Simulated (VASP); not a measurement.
Here is a VASP 6.6.1 calculation.

The input INCAR:

```
SYSTEM = Be2H3O
PREC     = Accurate       ! precision mode
ENCUT    = 600            ! plane-wave cutoff, eV
EDIFF    = 1E-7           ! SCF threshold, eV
ISMEAR   = 0              ! smearing method
SIGMA    = 0.2            ! smearing width, eV
LREAL    = .False.        ! projectors in reciprocal space
LASPH    = .True.         ! aspherical terms in the spheres
NELM     = 120            ! most SCF steps
ALGO     = Normal         ! electronic algorithm
ISIF     = 3              ! what is computed and relaxed
LWAVE    = .False.        ! write WAVECAR
LCHARG   = .False.        ! write CHGCAR
GGA      = PE             ! functional
IBRION   = 2              ! ionic algorithm
NSW      = 36             ! ionic steps
EDIFFG   = -0.08          ! ionic threshold
GGA_COMPAT= .False.      
NELMIN   = 4
```

The input KPOINTS:

```
Automatic mesh
0
Gamma
  5 5 5
  0 0 0
```

File POSCAR:

```
Be2H3O
1.0
    2.2140844100      1.2783022300      3.5296997800
   -2.2140844100      1.2783022300      3.5296997800
    0.0000000000     -2.5566044600      3.5296997800
Be H O
2 3 1
Direct
    0.1370000000      0.1370000000      0.1370000000
    0.8630000000      0.8630000000      0.8630000000
    0.0000000000      0.5000000000      0.0000000000
    0.0000000000      0.0000000000      0.5000000000
    0.5000000000      0.0000000000      0.0000000000
    0.0000000000      0.0000000000      0.0000000000
```

Potentials or basis: VASP PAW PBE potentials, release 64 (Be, H, O).

Command:

```console
$ cat potpaw_PBE.64/Be/POTCAR potpaw_PBE.64/H/POTCAR potpaw_PBE.64/O/POTCAR > POTCAR
$ mpirun -np 1 vasp_std > vasp.out
```

Q: What does it give for the band gap on the k mesh?

A: Zero (an odd number of electrons rules out a gap without spin polarisation).

Q: Predict the relaxed cell.

A: a = 4.989 Å, b = 4.989 Å, c = 4.989 Å, α = 55.44°, β = 55.44°, γ = 55.44°.

Q: Estimate the relaxed volume.

A: 13.08 Å³/atom.

Q: What does it give for the space group after relaxing (to 0.1 Å)?

A: R-3m (No. 166).

Stress tensor (GPa, compression positive):
```
-0.97  0.00  0.00
 0.00 -0.97  0.00
 0.00  0.00 -0.06
```

Caveat: the volume moved by over 15 % at a fixed basis, so the end points are rough; an odd number of electrons without spin polarisation forces a metal; a magnetic or distorted state may lie lower.

Timing: the PBE cell relaxation behind this (6 atoms in its input) took 2.6 min on one MPI rank of Intel Xeon (Emerald Rapids). The host was shared, so the time is rough.
